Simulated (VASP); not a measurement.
# BiN in VASP: notebook

Aim: see how the results for BiN move with the level of theory and the settings. Levels: LDA, PBE. Tasks: single point.

Program: VASP 6.6.1. These are calculated values, not measurements. Logs are shortened: lines on timing, memory, paths and dates and some standing lists are left out, and cuts for length are marked.

### Step 1. The cell of the first run

Symmetry: P4/nmm, No. 129, tetragonal system. Conventional cell: a = 4.052 Å, b = 4.052 Å, c = 5.312 Å, α = 90.00°, β = 90.00°, γ = 90.00°. Within 3.1 Å of Bi (site symmetry 4mm) lie 4 N at 2.31 Å. N (site symmetry -4m2) has 4 Bi at 2.31 Å and 4 N at 2.87 Å within 3.1 Å.

### Step 2. Single point, LDA

The input, INCAR:

```
PREC     = Accurate       # precision mode
ENCUT    = 520            # plane-wave cutoff, eV
EDIFF    = 1E-7           # SCF threshold, eV
ISMEAR   = 0              # smearing method
SIGMA    = 0.05           # smearing width, eV
LREAL    = F              # projectors in reciprocal space
LASPH    = T              # aspherical terms in the spheres
NELM     = 100            # most SCF steps
ALGO     = Normal         # electronic algorithm
ISIF     = 2              # what is computed and relaxed
LWAVE    = F              # write WAVECAR
LCHARG   = T              # write CHGCAR
LELF     = T              # ELF
LVHAR    = T            
NBANDS   = 28             # bands
```

The input, KPOINTS:

```
regular mesh
0
Gamma
  8 8 6
```

The input, POSCAR:

```
BiN
1.0
    4.0523051354      0.0000000000      0.0000000000
    0.0000000000      4.0523051354      0.0000000000
    0.0000000000      0.0000000000      5.3118893794
Bi N
2 2
Direct
    0.5000000000      0.0000000000      0.2086526736
    0.0000000000      0.5000000000      0.7913473264
    0.0000000000      0.0000000000      0.0000000000
    0.5000000000      0.5000000000      0.0000000000
```

Potentials or basis: VASP PAW LDA potentials, release 64 (Bi_d, N).

The run is started by

```
$ cat potpaw_LDA.64/Bi_d/POTCAR potpaw_LDA.64/N/POTCAR > POTCAR
$ mpirun -np 1 vasp_std > vasp.out
```

OUTCAR:

```text
PREC = Accurate
   ENCUT = 520
   EDIFF = 1E-7
   ISMEAR = 0
   LREAL = F
   LASPH = T
   NELM = 100
   ISIF = 2

 ion  position               nearest neighbor table
   1  0.500  0.000  0.209-   3 2.31   4 2.31   4 2.31   3 2.31   2 3.62   2 3.62   2 3.62   2 3.62

   2  0.000  0.500  0.791-   3 2.31   4 2.31   3 2.31   4 2.31   1 3.62   1 3.62   1 3.62   1 3.62

   3  0.000  0.000  0.000-   1 2.31   2 2.31   2 2.31   1 2.31
   4  0.500  0.500  0.000-   1 2.31   2 2.31   1 2.31   2 2.31

  LATTYP: Found a simple tetragonal cell.
 ALAT       =     4.0523051354
 C/A-ratio  =     1.3108315396

  Lattice vectors:

 A1 = (   4.0523051354,   0.0000000000,   0.0000000000)
 A2 = (   0.0000000000,   4.0523051354,   0.0000000000)
 A3 = (   0.0000000000,   0.0000000000,   5.3118893794)

Analysis of symmetry for initial positions (statically):
=====================================================================
 Subroutine PRICEL returns:
 Original cell was already a primitive cell.

 Routine SETGRP: Setting up the symmetry group for a
 simple tetragonal supercell.

 Subroutine GETGRP returns: Found 16 space group operations
 (whereof  8 operations were pure point group operations)
 out of a pool of 16 trial point group operations.

The static configuration has the point symmetry D_2d.
 The point group associated with its full space group is D_4h.

Analysis of symmetry for dynamics (positions and initial velocities):
=====================================================================
 Subroutine PRICEL returns:
 Original cell was already a primitive cell.

 Routine SETGRP: Setting up the symmetry group for a
 simple tetragonal supercell.

 Subroutine GETGRP returns: Found 16 space group operations
 (whereof  8 operations were pure point group operations)
 out of a pool of 16 trial point group operations.

The dynamic configuration has the point symmetry D_2d.
 The point group associated with its full space group is D_4h.

 Subroutine INISYM returns: Found 16 space group operations
 (whereof  8 operations are pure point group operations),
 and found     1 'primitive' translations

----------------------------------------------------------------------------------------

                                     Primitive cell

  volume of cell :      87.2275

  direct lattice vectors                    reciprocal lattice vectors
     4.052305135  0.000000000  0.000000000     0.246773125  0.000000000  0.000000000
     0.000000000  4.052305135  0.000000000     0.000000000  0.246773125  0.000000000
     0.000000000  0.000000000  5.311889379     0.000000000  0.000000000  0.188256932

  length of vectors
     4.052305135  4.052305135  5.311889379     0.246773125  0.246773125  0.188256932

  position of ions in fractional coordinates (direct lattice)
     0.500000000  0.000000000  0.208652674
     0.000000000  0.500000000  0.791347326
     0.000000000  0.000000000  0.000000000
     0.500000000  0.500000000  0.000000000

  ion indices of the primitive-cell ions
   primitive index   ion index
                 1           1
                 2           2
                 3           3
                 4           4

----------------------------------------------------------------------------------------

 KPOINTS: regular mesh

Automatic generation of k-mesh.
 Grid dimensions read from file:
 generate k-points for:    8    8    6

 Generating k-lattice:

  Cartesian coordinates                     Fractional coordinates (reciprocal lattice)
     0.030846641  0.000000000  0.000000000     0.125000000  0.000000000  0.000000000
     0.000000000  0.030846641  0.000000000     0.000000000  0.125000000  0.000000000
     0.000000000  0.000000000  0.031376155     0.000000000  0.000000000  0.166666667

  Length of vectors
     0.030846641  0.030846641  0.031376155

  Shift w.r.t. Gamma in fractional coordinates (k-lattice)
     0.000000000  0.000000000  0.000000000

 Subroutine IBZKPT returns following result:
 ===========================================

 Found     60 irreducible k-points:

[... 40 lines left out ...]
   NGX = 15   NGY = 15   NGZ = 19

 number of electron      40.0000008 magnetization

 Free energy of the ion-electron system (eV)
  ---------------------------------------------------
  ext. energy  EPLUGINS =         0.00000000
  ---------------------------------------------------
  free energy    TOTEN  =       -24.98575874 eV

  energy without entropy =      -24.98432904  energy(sigma->0) =      -24.98504389

 E-fermi :   5.4262     XC(G=0):  -9.9362

 val. band max:        5.3868654890   @ k =   0.1250   0.0000   0.5000
 cond. band min:       5.4459812809   @ k =   0.1250   0.0000   0.3333
 fundamental gap:      0.0591157919
 Fermi energy:         5.4261528087

 k-point     1 :       0.0000    0.0000    0.0000
  band No.  band energies     occupation
      1     -17.2317      2.00000
      2     -17.1358      2.00000
      3     -17.1358      2.00000
      4     -17.1008      2.00000
      5     -17.0768      2.00000
      6     -17.0678      2.00000
[... 20 lines left out ...]
     27      12.5171      0.00000
     28      12.6133      0.00000

 k-point     2 :       0.1250    0.0000    0.0000
  band No.  band energies     occupation
      1     -17.2264      2.00000
      2     -17.1342      2.00000
      3     -17.1290      2.00000
      4     -17.0966      2.00000
      5     -17.0774      2.00000
      6     -17.0743      2.00000
[... 20 lines left out ...]
     27      12.5732      0.00000
     28      13.3439      0.00000

 k-point     3 :       0.2500    0.0000    0.0000
  band No.  band energies     occupation
      1     -17.2131      2.00000
      2     -17.1295      2.00000
      3     -17.1106      2.00000
      4     -17.0977      2.00000
      5     -17.0875      2.00000
      6     -17.0841      2.00000
[... 20 lines left out ...]
     27      12.7169      0.00000
     28      14.6593      0.00000

 k-point     4 :       0.3750    0.0000    0.0000
  band No.  band energies     occupation
      1     -17.1936      2.00000
      2     -17.1323      2.00000
      3     -17.1224      2.00000
      4     -17.1012      2.00000
      5     -17.0899      2.00000
      6     -17.0639      2.00000
[... 578 lines left out ...]
     27      12.9406      0.00000
     28      14.4410      0.00000

 k-point    23 :       0.3750    0.1250    0.1667
  band No.  band energies     occupation
      1     -17.1979      2.00000
      2     -17.1478      2.00000
      3     -17.1136      2.00000
      4     -17.0910      2.00000
      5     -17.0860      2.00000
      6     -17.0623      2.00000
[... 20 lines left out ...]
     27      12.9106      0.00000
     28      13.7415      0.00000

 k-point    24 :       0.5000    0.1250    0.1667
  band No.  band energies     occupation
      1     -17.1764      2.00000
      2     -17.1764      2.00000
      3     -17.1035      2.00000
      4     -17.1035      2.00000
      5     -17.0719      2.00000
      6     -17.0719      2.00000
[... 20 lines left out ...]
     27      13.1365      0.00000
     28      13.1365      0.00000

 [... further k-points ...]
[... 5 lines left out ...]
  --------------------------------------------------------------------------------------
  -------------------------------------------------------------------------------------
  Total       -3.0328683     -3.0328683     -2.1999353      0.0000000      0.0000000      0.0000000
  in kB      -55.7071352    -55.7071352    -40.4079841      0.0000000      0.0000000      0.0000000
  external PRESSURE =     -50.6074182 kB  Pullay stress =       0.0000000 kB

 VOLUME and BASIS-vectors are now :
 -----------------------------------------------------------------------------
  energy-cutoff  :      520.00
  volume of cell :       87.23
      direct lattice vectors                 reciprocal lattice vectors
     4.052305135  0.000000000  0.000000000     0.246773125  0.000000000  0.000000000
     0.000000000  4.052305135  0.000000000     0.000000000  0.246773125  0.000000000
     0.000000000  0.000000000  5.311889379     0.000000000  0.000000000  0.188256932

 POSITION                                       TOTAL-FORCE (eV/Angst)
 -----------------------------------------------------------------------------------
      2.02615      0.00000      1.10834        -0.000000     -0.000000     -0.495583
      0.00000      2.02615      4.20355         0.000000      0.000000      0.495583
      0.00000      0.00000      0.00000         0.000000     -0.000000      0.000000
      2.02615      2.02615      0.00000         0.000000     -0.000000      0.000000
 -----------------------------------------------------------------------------------
    total drift:                                0.000000      0.000000      0.000000

  FREE ENERGIE OF THE ION-ELECTRON SYSTEM (eV)
  ---------------------------------------------------
  free  energy   TOTEN  =       -24.9857587374 eV

  energy  without entropy=      -24.9843290440  energy(sigma->0) =      -24.98504389
```

Wall time 2.4 min (1 thread of Intel Xeon Platinum 8488C (Sapphire Rapids), shared host); peak memory 0.23 GiB.

What came out:

| Property | Result |
| --- | --- |
| Free energy | -24.9858 eV |
| Pressure | -5.1 GPa |
| Largest force | 0.496 eV/Å |
| Band gap on the k mesh | zero (bands 20 and 21 overlap by 0.33 eV) |

Forces in eV/Å, atoms in the order of the input:
```
Bi   0.000  0.000 -0.496
Bi   0.000  0.000  0.496
N    0.000  0.000  0.000
N    0.000  0.000  0.000
```

Levels at points of the mesh, in eV from the Fermi level:
```
           k point  band 17  band 18  band 19  band 20  band 21  band 22  band 23  band 24
(0.00, 0.00, 0.00)    -1.31    -1.31    -0.96    -0.48     0.85     2.16     4.07     4.07
(0.50, 0.00, 0.00)    -3.19    -3.19    -2.05    -2.05     2.43     2.43     5.25     5.25
(0.50, 0.50, 0.00)    -2.79    -2.79     0.02     0.02     0.87     0.87     3.68     3.68
(0.00, 0.00, 0.50)    -1.39    -1.39    -1.10    -1.05    -0.26     2.70     2.70     2.95
(0.50, 0.00, 0.50)    -3.32    -3.32    -1.10    -1.10     2.89     2.89     4.81     4.81
(0.50, 0.50, 0.50)    -3.28    -3.28     0.02     0.02     3.43     3.43     3.47     3.47
```

Caveat: the cell stands under tension; spin-orbit coupling is left out, which moves the levels of the heavy elements.

### Step 3. Single point, PBE (atom 1 (Bi) moved 0.08 Å along z)

The input, INCAR:

```
SYSTEM = BiN
PREC = Accurate
ENCUT = 520
EDIFF = 1E-7
ISMEAR = 0
SIGMA = 0.05
LREAL = .FALSE.
LASPH = .TRUE.
NELM = 100
ALGO = Normal
ISIF = 2
LWAVE = .FALSE.
LCHARG = .TRUE.
GGA = PE
LELF = .TRUE.
LVHAR = .TRUE.
NBANDS = 28
```

The input, KPOINTS:

```
regular mesh
0
G
  8 8 6
  0 0 0
```

Changes to POSCAR since step 2:

```diff
@@ -8,3 +8,3 @@
 Direct
-    0.5000000000      0.0000000000      0.2086526736
+    0.5000000000      0.0000000000      0.2237132282
     0.0000000000      0.5000000000      0.7913473264
```

Potentials or basis: VASP PAW PBE potentials, release 64 (Bi_d, N).

The run is started by

```
$ cat potpaw_PBE.64/Bi_d/POTCAR potpaw_PBE.64/N/POTCAR > POTCAR
$ mpirun -np 1 vasp_std > vasp.out
```

Wall time 3.1 min (1 thread of Intel Xeon Platinum 8488C (Sapphire Rapids), shared host); peak memory 0.25 GiB.

It converged, with:

```yaml
Free_energy: -21.9295 eV
Pressure: -1.7 GPa
Largest_force: 1.027 eV/Å
Band_gap_on_the_k_mesh: zero (bands 20 and 21 overlap by 0.38 eV)
```

Forces on the atoms (eV/Å):
```
Bi   0.000  0.000 -1.027
Bi   0.000  0.000  0.219
N    0.000  0.000  0.404
N    0.000  0.000  0.404
```

Stress tensor (GPa, compression positive):
```
-1.27  0.00  0.00
 0.00 -1.27  0.00
 0.00  0.00 -2.64
```

Levels at points of the mesh, in eV from the Fermi level:
```csv
k point,band 16,band 17,band 18,band 19,band 20,band 21,band 22,band 23,band 24,band 25
"(0.00, 0.00, 0.00)",-4.89,-1.30,-1.30,-1.11,-0.57,0.73,2.12,3.86,3.86,4.69
"(0.50, 0.00, 0.00)",-3.32,-3.24,-3.23,-2.32,-2.24,2.22,2.31,4.76,5.15,5.39
"(0.50, 0.50, 0.00)",-3.69,-3.09,-2.92,-0.06,0.02,0.50,0.50,3.36,3.55,6.35
"(0.00, 0.00, 0.50)",-4.77,-1.40,-1.40,-1.25,-1.20,-0.32,2.44,2.44,2.85,6.38
"(0.50, 0.00, 0.50)",-3.73,-3.37,-3.19,-1.42,-1.24,2.58,2.72,4.34,4.70,4.71
"(0.50, 0.50, 0.50)",-4.19,-3.58,-3.41,-0.06,0.02,3.04,3.04,3.33,3.33,4.98
```

Caveat: the cell differs from its parent crystal (atom 1 (Bi) moved 0.08 Å along z); spin-orbit coupling is left out, which moves the levels of the heavy elements; this functional lacks dispersion, which binds layers or chains, so the pressure and a relaxed spacing across them are unreliable; forces of over 1 eV/Å act on the atoms, so gaps and moduli don't describe the material at rest.

### Step 4. Single point, PBE (22.24 Å³/atom)

This run uses another cell than the first one, of 22.24 Å³/atom.

The input, INCAR:

```
SYSTEM = BiN
PREC = Accurate ; ENCUT = 520
EDIFF = 1E-6 ; ISMEAR = 0
SIGMA = 0.05 ; LREAL = .FALSE.
LASPH = .TRUE. ; NELM = 100
ALGO = Normal ; ISIF = 2
LWAVE = .FALSE. ; LCHARG = .FALSE.
GGA = PE ; NBANDS = 28
```

The input, KPOINTS:

```
Automatic mesh
0
G
  8 8 6
  0 0 0
```

The input, POSCAR:

```
BiN
1.0
    4.0554995914      0.0000000000      0.0000000000
    0.0000000000      4.0554995914      0.0000000000
    0.0000000000      0.0000000000      5.4095949744
Bi N
2 2
Direct
    0.5000000000      0.0000000000      0.2048971491
    0.0000000000      0.5000000000      0.7951028509
    0.0000000000      0.0000000000      0.0000000000
    0.5000000000      0.5000000000      0.0000000000
```

The run is started by

```
$ cat potpaw_PBE.64/Bi_d/POTCAR potpaw_PBE.64/N/POTCAR > POTCAR
$ mpirun -np 1 vasp_std > vasp.out
```

Wall time 1.8 min (1 thread of Intel Xeon Platinum 8488C (Sapphire Rapids), shared host); peak memory 0.25 GiB.

The run converged. Its results:

- Free energy: -21.9686 eV
- Pressure: -0.1 GPa
- Largest force: 0.040 eV/Å
- Band gap on the k mesh: zero (bands 20 and 21 overlap by 0.33 eV)

Forces in eV/Å, atoms in the order of the input:
```
Bi   0.000  0.000  0.040
Bi   0.000  0.000 -0.040
N    0.000  0.000  0.000
N    0.000  0.000  0.000
```

Levels at points of the mesh, in eV from the Fermi level:
```
           k point  band 18  band 19  band 20  band 21  band 22  band 23
(0.00, 0.00, 0.00)    -1.32    -1.00    -0.46     0.79     2.04     4.05
(0.50, 0.00, 0.00)    -3.22    -2.03    -2.03     2.43     2.43     5.26
(0.50, 0.50, 0.00)    -2.85     0.00     0.00     0.94     0.94     3.77
(0.00, 0.00, 0.50)    -1.40    -1.07    -1.04    -0.29     2.81     2.81
(0.50, 0.00, 0.50)    -3.32    -1.17    -1.17     2.85     2.85     4.74
(0.50, 0.50, 0.50)    -3.26     0.00     0.00     3.33     3.33     3.45
```

Caveat: spin-orbit coupling is left out, which moves the levels of the heavy elements; this functional lacks dispersion, which binds layers or chains, so the pressure and a relaxed spacing across them are unreliable.

### Step 5. Single point, PBE (22.68 Å³/atom)

This run uses another cell than the first one, of 22.68 Å³/atom.

The input, INCAR:

```
PREC = Accurate
ENCUT = 520
EDIFF = 1E-7
ISMEAR = 0
SIGMA = 0.05
LREAL = F
LASPH = T
NELM = 100
ALGO = Normal
ISIF = 2
LWAVE = F
LCHARG = F
GGA = PE
NBANDS = 28
```

The input, KPOINTS:

```
regular mesh
0
Gamma
  8 8 6
```

The input, POSCAR:

```
BiN
1.0
    4.0571445187      0.0000000000      0.0000000000
    0.0000000000      4.0571445187      0.0000000000
    0.0000000000      0.0000000000      5.5111938315
Bi N
2 2
Direct
    0.5000000000      0.0000000000      0.2012020935
    0.0000000000      0.5000000000      0.7987979065
    0.0000000000      0.0000000000      0.0000000000
    0.5000000000      0.5000000000      0.0000000000
```

The run is started by

```
$ cat potpaw_PBE.64/Bi_d/POTCAR potpaw_PBE.64/N/POTCAR > POTCAR
$ mpirun -np 1 vasp_std > vasp.out
```

Wall time 2 min (1 thread of Intel Xeon Platinum 8488C (Sapphire Rapids), shared host); peak memory 0.26 GiB.

It converged, with:

```
Free energy            : -21.9657 eV
Pressure               : -0.3 GPa
Largest force          : 0.038 eV/Å
Band gap on the k mesh : zero (bands 20 and 21 overlap by 0.33 eV)
```

Forces on the atoms (eV/Å):
```
Bi   0.000  0.000  0.038
Bi   0.000  0.000 -0.038
N    0.000  0.000  0.000
N    0.000  0.000  0.000
```

Levels at points of the mesh, in eV from the Fermi level:
| k point | band 17 | band 18 | band 19 | band 20 | band 21 | band 22 | band 23 | band 24 |
| --- | --- | --- | --- | --- | --- | --- | --- | --- |
| (0.00, 0.00, 0.00) | -1.33 | -1.33 | -1.00 | -0.44 | 0.74 | 1.91 | 3.98 | 3.98 |
| (0.50, 0.00, 0.00) | -3.23 | -3.23 | -1.99 | -1.99 | 2.41 | 2.41 | 5.25 | 5.25 |
| (0.50, 0.50, 0.00) | -2.86 | -2.86 | 0.00 | 0.00 | 1.02 | 1.02 | 3.79 | 3.79 |
| (0.00, 0.00, 0.50) | -1.39 | -1.39 | -1.06 | -1.03 | -0.30 | 2.87 | 2.88 | 2.88 |
| (0.50, 0.00, 0.50) | -3.32 | -3.32 | -1.20 | -1.20 | 2.80 | 2.80 | 4.64 | 4.64 |
| (0.50, 0.50, 0.50) | -3.22 | -3.22 | 0.00 | 0.00 | 3.22 | 3.22 | 3.47 | 3.47 |

Caveat: spin-orbit coupling is left out, which moves the levels of the heavy elements; this functional lacks dispersion, which binds layers or chains, so the pressure and a relaxed spacing across them are unreliable.

### Step 6. Overview

| level | potentials or basis | cell | gap on the mesh (eV) | pressure (GPa) | largest force (eV/Å) |
| --- | --- | --- | --- | --- | --- |
| LDA | VASP PAW LDA potentials, release 64 (Bi_d, N) | a = 4.052, b = 4.052, c = 5.312 Å, 4 atoms, atomic positions A | none | -5.1 | 0.50 |
| PBE | VASP PAW PBE potentials, release 64 (Bi_d, N) | a = 4.052, b = 4.052, c = 5.312 Å, 4 atoms, atomic positions B | none | -1.7 | 1.03 |
| PBE | VASP PAW PBE potentials, release 64 (Bi_d, N) | a = 4.055, b = 4.055, c = 5.410 Å, 4 atoms, atomic positions C | none | -0.1 | 0.04 |
| PBE | VASP PAW PBE potentials, release 64 (Bi_d, N) | a = 4.057, b = 4.057, c = 5.511 Å, 4 atoms, atomic positions D | none | -0.3 | 0.04 |

Alike in all rows: task single point; no spin polarisation; k mesh 8 × 8 × 6; cutoff (eV) 520; smearing gaussian 0.05 eV.

Caveats: spin-orbit coupling is left out, which moves the levels of the heavy elements; this functional lacks dispersion, which binds layers or chains, so the pressure and a relaxed spacing across them are unreliable (at least some runs); the cell stands under tension (at least some runs); forces of over 1 eV/Å act on the atoms, so gaps and moduli don't describe the material at rest (at least some runs).

Absolute energies hang on the potentials; compare differences alone.

The gap in the log of VASP goes by the Fermi energy; the results here count the filled bands.